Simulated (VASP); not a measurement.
Set up this calculation in VASP 6.6.1, as the native input.

```
Task                   : electric field gradients
Functional             : PBE
Potentials or basis    : VASP PAW PBE potentials, release 64 (Zr_sv)
Cutoff                 : 520 eV
k mesh                 : 10 × 10 × 10
Occupations            : fermi-dirac, width 0.05 eV
Spin                   : no spin polarisation
Dipole correction      : no
Further INCAR settings : ALGO = Normal; EDIFF = 1e-08; NBANDS = 19
```

The structure of Zr lies in POSCAR:

```
Zr
1.0
    0.0000000000      3.1799522930      3.1799522930
    3.1799522930      0.0000000000      3.1799522930
    3.1799522930      3.1799522930      0.0000000000
Zr
2
Direct
    0.0000000000      0.0000000000      0.0000000000
    0.2500000000      0.2500000000      0.2500000000
```

This cell differs from its parent crystal: volume scaled by 1.04.

One way to write it, as run:

INCAR

```
ALGO = Normal ; EDIFF = 1E-8
ENCUT = 520 ; GGA = PE
ISIF = 2 ; ISMEAR = -1
LASPH = T ; LCHARG = F
LEFG = T ; LREAL = F
LWAVE = F ; NBANDS = 19
NELM = 80 ; PREC = Accurate
SIGMA = 0.05
```

KPOINTS

```
k-points
0
Gamma
  10 10 10
```

Potentials or basis: VASP PAW PBE potentials, release 64 (Zr_sv).

The run is started by

```sh
$ cat potpaw_PBE.64/Zr_sv/POTCAR > POTCAR
$ mpirun -np 1 vasp_std > vasp.out
```

It gave:

| Item | Value |
| --- | --- |
| Pressure | -1.3 GPa |
| Band gap on the k mesh | zero (band 12 reaches 5.32 eV, above the bottom of band 13 at 5.14 eV) |

Caveat: without QUAD_EFG the Cq values of the log hold for a quadrupole moment of 1 mb, not for the nuclei.

Wall time 69 s on 1 thread of Intel Xeon 6975P-C (shared host), peak memory 0.22 GiB.
